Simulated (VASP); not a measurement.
# Fe (P6_3/mmc) in VASP: a series of runs

The runs below take Fe through single point, with PBE.

Program: VASP 6.6.1. These are calculated values, not measurements. Logs are shortened: lines on timing, memory, paths and dates and some standing lists are left out, and cuts for length are marked.

## (1) The cell of the first run

It takes space group P6_3/mmc (No. 194, hexagonal). Conventional cell: a = 2.466 Å, b = 2.466 Å, c = 3.892 Å, α = 90.00°, β = 90.00°, γ = 120.00°. Within 3.2 Å of Fe (site symmetry -6m2) lie 12 Fe at 2.41 to 2.47 Å.

## (2) Single point, PBE (volume scaled by 1.04)

Contents of INCAR:

```
SYSTEM = Fe
ALGO = Normal ; EDIFF = 1E-6
ENCUT = 520 ; GGA = PE
ISIF = 2 ; ISMEAR = -1
LASPH = .TRUE. ; LCHARG = .FALSE.
LREAL = .FALSE. ; LWAVE = .FALSE.
NBANDS = 15 ; NELM = 60
PREC = Accurate ; SIGMA = 0.08
```

Contents of KPOINTS:

```
k-points
0
G
  17 17 10
  0 0 0
```

Contents of POSCAR:

```
Fe
1.0
    2.4661896480      0.0000000000      0.0000000000
   -1.2330948240      2.1357828857      0.0000000000
    0.0000000000      0.0000000000      3.8924920371
Fe
2
Direct
    0.3333333333      0.6666666667      0.2500000000
    0.6666666667      0.3333333333      0.7500000000
```

Potentials or basis: VASP PAW PBE potentials, release 64 (Fe).

Started as:

```console
$ cat potpaw_PBE.64/Fe/POTCAR > POTCAR
$ mpirun -np 1 vasp_std > vasp.out
```

OUTCAR:

```text
SYSTEM = Fe
   EDIFF = 1E-6
   ENCUT = 520
   GGA = PE
   ISIF = 2
   ISMEAR = -1
   LASPH = .TRUE.
   LREAL = .FALSE.
   NELM = 60
   PREC = Accurate

 ion  position               nearest neighbor table
   1  0.333  0.667  0.250-   2 2.41   2 2.41   2 2.41   2 2.41   2 2.41   2 2.41
   2  0.667  0.333  0.750-   1 2.41   1 2.41   1 2.41   1 2.41   1 2.41   1 2.41

  LATTYP: Found a hexagonal cell.
 ALAT       =     2.4661896480
 C/A-ratio  =     1.5783425416

  Lattice vectors:

 A1 = (   2.4661896480,   0.0000000000,   0.0000000000)
 A2 = (  -1.2330948240,   2.1357828857,   0.0000000000)
 A3 = (   0.0000000000,   0.0000000000,   3.8924920371)

Analysis of symmetry for initial positions (statically):
=====================================================================
 Subroutine PRICEL returns:
 Original cell was already a primitive cell.

 Routine SETGRP: Setting up the symmetry group for a
 hexagonal supercell.

 Subroutine GETGRP returns: Found 24 space group operations
 (whereof 12 operations were pure point group operations)
 out of a pool of 24 trial point group operations.

The static configuration has the point symmetry D_3d.
 The point group associated with its full space group is D_6h.

Analysis of symmetry for dynamics (positions and initial velocities):
=====================================================================
 Subroutine PRICEL returns:
 Original cell was already a primitive cell.

 Routine SETGRP: Setting up the symmetry group for a
 hexagonal supercell.

 Subroutine GETGRP returns: Found 24 space group operations
 (whereof 12 operations were pure point group operations)
 out of a pool of 24 trial point group operations.

The dynamic configuration has the point symmetry D_3d.
 The point group associated with its full space group is D_6h.

 Subroutine INISYM returns: Found 24 space group operations
 (whereof 12 operations are pure point group operations),
 and found     1 'primitive' translations

----------------------------------------------------------------------------------------

                                     Primitive cell

  volume of cell :      20.5027

  direct lattice vectors                    reciprocal lattice vectors
     2.466189648  0.000000000  0.000000000     0.405483820  0.234106193  0.000000000
    -1.233094824  2.135782886  0.000000000     0.000000000  0.468212386  0.000000000
     0.000000000  0.000000000  3.892492037     0.000000000  0.000000000  0.256904829
[... 92 lines left out ...]
   POTIM  = 0.5000    time-step for ionic-motion
   TEBEG  =    0.0;   TEEND  =   0.0 temperature during run
   PSTRESS=    0.0 pullay stress
   NELECT =      16.0000    total number of electrons
   NUPDOWN=      -1.0000    fix difference up-down
   EMIN   =  10.00;   EMAX   =-10.00  energy-range for DOS
   EFERMI =   0.00;   METHOD = LEGACY
   ISMEAR =    -1;   SIGMA  =   0.08  broadening in eV -4-tet -1-fermi 0-gaus
   EFERMI_NEDOS =   21; number of points for ismear=-14 and -15
   IALGO  =     38    algorithm
   IMIX   =      4    mixing-type and parameters
     AMIX     =   0.40;   BMIX     =  1.00
     AMIX_MAG =   1.60;   BMIX_MAG =  1.00
  volume/ion in A,a.u.               =      10.25        69.18
  Fermi-wavevector in a.u.,A,eV,Ry     =   1.507224  2.848240 30.908673  2.271723
  Thomas-Fermi vector in A             =   2.617838
   LORBIT       =      0    0 simple, 1 ext, 2 COOP (PROOUT), +10 PAW based schemes
   GGA     = PE    functional components
   LHFCALC =     F    Hartree Fock is set to
   AEXX    =    0.0000 exact exchange contribution
   IVDW    =     0    specifies the selected vdW correction
   LEPSILON=     F    determine dielectric tensor
   LRPA    =     F    only Hartree local field effects (RPA)
 non-spin polarized calculation
  energy-cutoff  :      520.00
  volume of cell :       20.50
 maximum number of plane-waves:       573
   NGX =  9   NGY =  9   NGZ = 15

 number of electron      16.0000003 magnetization

 Free energy of the ion-electron system (eV)
  ---------------------------------------------------
  ext. energy  EPLUGINS =         0.00000000
  ---------------------------------------------------
  free energy    TOTEN  =       -16.33331664 eV

  energy without entropy =      -16.27671051  energy(sigma->0) =      -16.30501357

 E-fermi :   6.8410     XC(G=0): -13.7566

 val. band max:        6.8399426873   @ k =   0.2941   0.0000   0.2000
 cond. band min:       6.8413488658   @ k =   0.2941   0.0000   0.0000
 fundamental gap:      0.0014061785
 Fermi energy:         6.8410190852

 k-point     1 :       0.0000    0.0000    0.0000
  band No.  band energies     occupation
      1      -2.0413      2.00000
      2       1.9474      2.00000
      3       5.2048      2.00000
      4       5.2048      2.00000
      5       5.3430      2.00000
      6       5.6679      2.00000
      7       5.6679      2.00000
      8       5.9958      1.99995
      9       5.9958      1.99995
     10       7.4000      0.00185
     11       7.5436      0.00031
     12       7.5436      0.00031
     13      15.5755      0.00000
     14      28.6676      0.00000
[... 401 lines left out ...]
      2       3.2219      2.00000
      3       3.5477      2.00000
      4       3.7313      2.00000
      5       4.9687      2.00000
      6       5.3574      2.00000
      7       5.7360      2.00000
      8       6.3822      1.99356
      9       6.9489      0.41214
     10       7.4655      0.00081
     11       7.7542      0.00002
     12      14.1297      0.00000
     13      16.0338      0.00000
     14      20.1606      0.00000
     15      20.8986      0.00000

 [... further k-points ...]

------------------------ aborting loop because EDIFF is reached ----------------------------------------

  FORCE on cell =-STRESS in cart. coord.  units (eV):
  Direction    XX          YY          ZZ          XY          YZ          ZX
  --------------------------------------------------------------------------------------
  -------------------------------------------------------------------------------------
  Total       -0.2613227     -0.2613227     -0.1853738      0.0000000      0.0000000      0.0000000
  in kB      -20.4209710    -20.4209710    -14.4859735      0.0000000      0.0000000      0.0000000
  external PRESSURE =     -18.4426385 kB  Pullay stress =       0.0000000 kB

 VOLUME and BASIS-vectors are now :
 -----------------------------------------------------------------------------
  energy-cutoff  :      520.00
  volume of cell :       20.50
      direct lattice vectors                 reciprocal lattice vectors
     2.466189648  0.000000000  0.000000000     0.405483820  0.234106193  0.000000000
    -1.233094824  2.135782886  0.000000000     0.000000000  0.468212386  0.000000000
     0.000000000  0.000000000  3.892492037     0.000000000  0.000000000  0.256904829

 POSITION                                       TOTAL-FORCE (eV/Angst)
 -----------------------------------------------------------------------------------
     -0.00000      1.42386      0.97312         0.000000     -0.000000      0.000000
      1.23309      0.71193      2.91937        -0.000000      0.000000      0.000000
 -----------------------------------------------------------------------------------
    total drift:                                0.000000     -0.000000     -0.000000

  FREE ENERGIE OF THE ION-ELECTRON SYSTEM (eV)
  ---------------------------------------------------
  free  energy   TOTEN  =       -16.3333166363 eV

  energy  without entropy=      -16.2767105077  energy(sigma->0) =      -16.30501357
```

stdout:

```text
POSCAR found type information on POSCAR Fe
 POSCAR found :  1 types and       2 ions
 scaLAPACK will be used
 LDA part: xc-table for (Slater+PW92), standard interpolation
 POSCAR, INCAR and KPOINTS ok, starting setup
 FFT: planning ... GRIDC
 FFT: planning ... GRID_SOFT
 FFT: planning ... GRID
 WAVECAR not read
 entering main loop
```

It took 30 s on 1 thread of Intel Xeon Platinum 8488C (Sapphire Rapids), shared host; peak memory 0.17 GiB.

What came out:

| Quantity | Value |
| --- | --- |
| Free energy | -16.3333 eV |
| Pressure | -1.8 GPa |
| Band gap on the k mesh | zero (band 8 reaches 7.66 eV, above the bottom of band 9 at 5.86 eV) |

Stress tensor (GPa, compression positive):
```
-2.04  0.00  0.00
 0.00 -2.04  0.00
 0.00  0.00 -1.45
```

Caveat: the run has no spin polarisation.

## (3) Single point, PBE (equal xx and yy strain of -2 %)

Contents of INCAR:

```
SYSTEM = Fe
  PREC = Accurate
  ENCUT = 520
  EDIFF = 1E-6
  ISMEAR = -1
  SIGMA = 0.08
  LREAL = .FALSE.
  LASPH = .TRUE.
  NELM = 80
  ALGO = Normal
  ISIF = 2
  LWAVE = .FALSE.
  LCHARG = .TRUE.
  GGA = PE
  LELF = .TRUE.
  LVHAR = .TRUE.
  NBANDS = 15
```

Contents of KPOINTS:

```
Automatic mesh
0
G
  17 17 10
  0 0 0
```

Contents of POSCAR:

```
Fe
1.0
    2.3854744336      0.0000000000      0.0000000000
   -1.1927372168      2.0658814596      0.0000000000
    0.0000000000      0.0000000000      3.8419344700
Fe
2
Direct
    0.3333333333      0.6666666667      0.2500000000
    0.6666666667      0.3333333333      0.7500000000
```

Potentials or basis: VASP PAW PBE potentials, release 64 (Fe).

Started as:

```console
$ cat potpaw_PBE.64/Fe/POTCAR > POTCAR
$ mpirun -np 1 vasp_std > vasp.out
```

OUTCAR:

```text
SYSTEM = Fe
   PREC = Accurate
   ENCUT = 520
   EDIFF = 1E-6
   ISMEAR = -1
   LREAL = .FALSE.
   LASPH = .TRUE.
   NELM = 80
   ISIF = 2
   GGA = PE

 ion  position               nearest neighbor table
   1  0.333  0.667  0.250-   2 2.36   2 2.36   2 2.36   2 2.36   2 2.36   2 2.36
   2  0.667  0.333  0.750-   1 2.36   1 2.36   1 2.36   1 2.36   1 2.36   1 2.36

  LATTYP: Found a hexagonal cell.
 ALAT       =     2.3854744336
 C/A-ratio  =     1.6105536139

  Lattice vectors:

[... 620 lines left out ...]

------------------------ aborting loop because EDIFF is reached ----------------------------------------

  FORCE on cell =-STRESS in cart. coord.  units (eV):
  Direction    XX          YY          ZZ          XY          YZ          ZX
  --------------------------------------------------------------------------------------
  -------------------------------------------------------------------------------------
  Total        3.3042102      3.3042102      2.2063077      0.0000000      0.0000000      0.0000000
  in kB      279.6070626    279.6070626    186.7009546      0.0000000      0.0000000      0.0000000
  external PRESSURE =     248.6383600 kB  Pullay stress =       0.0000000 kB

 VOLUME and BASIS-vectors are now :
 -----------------------------------------------------------------------------
  energy-cutoff  :      520.00
  volume of cell :       18.93
      direct lattice vectors                 reciprocal lattice vectors
     2.385474434  0.000000000  0.000000000     0.419203822  0.242027440  0.000000000
    -1.192737217  2.065881460  0.000000000     0.000000000  0.484054879  0.000000000
     0.000000000  0.000000000  3.841934470     0.000000000  0.000000000  0.260285543

 POSITION                                       TOTAL-FORCE (eV/Angst)
 -----------------------------------------------------------------------------------
     -0.00000      1.37725      0.96048        -0.000000     -0.000000      0.000000
      1.19274      0.68863      2.88145         0.000000      0.000000      0.000000
 -----------------------------------------------------------------------------------
    total drift:                                0.000000     -0.000000     -0.000000

  FREE ENERGIE OF THE ION-ELECTRON SYSTEM (eV)
  ---------------------------------------------------
  free  energy   TOTEN  =       -16.2242014225 eV

  energy  without entropy=      -16.1729840118  energy(sigma->0) =      -16.19859272
```

stdout:

```text
POSCAR found type information on POSCAR Fe
 POSCAR found :  1 types and       2 ions
 scaLAPACK will be used
 LDA part: xc-table for (Slater+PW92), standard interpolation
 POSCAR, INCAR and KPOINTS ok, starting setup
 FFT: planning ... GRIDC
 FFT: planning ... GRID_SOFT
 FFT: planning ... GRID
 WAVECAR not read
 entering main loop
```

It took 33 s on 1 thread of Intel Xeon Platinum 8488C (Sapphire Rapids), shared host; peak memory 0.16 GiB.

Results:

| Item | Value |
| --- | --- |
| Free energy | -16.2242 eV |
| Pressure | 24.9 GPa |
| Band gap on the k mesh | zero (band 8 reaches 8.77 eV, above the bottom of band 9 at 6.71 eV) |

Stress tensor (GPa, compression positive):
```
27.96  0.00  0.00
 0.00 27.96  0.00
 0.00  0.00 18.67
```

Caveat: the cell differs from its parent crystal (equal xx and yy strain of -2 %); the run has no spin polarisation. Spin polarisation is off, so any magnetic state and its effect on volume and gap are missing.
